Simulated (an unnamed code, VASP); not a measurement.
# SiC in VASP and in the unnamed code

```
CELL_PARAMETERS angstrom
0.00000 2.16449 2.16449
2.16449 0.00000 2.16449
2.16449 2.16449 0.00000
ATOMIC_POSITIONS crystal
Si 0.75000 0.75000 0.75000
C 0.00000 0.00000 0.00000
```

Alike in both runs: functional LDA; k mesh 10 × 10 × 10; occupations gaussian, width 0.02 eV; no spin polarisation.

The unnamed code relaxed the structure, and its values are those at the end. VASP's run is a single point on that final structure, the one shown.

|  | VASP | unnamed code |
| --- | --- | --- |
| version | VASP 6.6.1 | unnamed code |
| potentials or method | VASP PAW LDA potentials, release 64 (Si, C), cutoff 520 eV | scalar-relativistic, plane waves, PAW |
| valence electrons in the cell | 8 | 8 |

The unnamed code gave:

```
gap on the k mesh at the Fermi level (eV) : 1.30
least direct gap on the mesh (eV)         : 4.54
pressure (GPa)                            : 0.0
```

Problem. What did VASP give for the same quantities?

Solution. gap on the k mesh at the Fermi level (eV): 1.29; least direct gap on the mesh (eV): 4.52; pressure (GPa): 0.4.

LDA's correlation is that of Perdew and Zunger in VASP and of Perdew and Wang (1992) in the unnamed code.

Run times:

- unnamed code: 5.3 s of wall time on 2 threads of an Intel Xeon Platinum 8259CL (Skylake/Cascade Lake), started by `dft run input.yaml --threads 2 --pin off --max-ram 6144MiB --backend cpu --events-out ev --progress --plain --runs-dir out`.

Each run was timed once on a host shared with other jobs, which can slow it. The unnamed code's time covers its whole relaxation, of 5 steps. The unnamed code was a development build. These times show the scale of the cost.
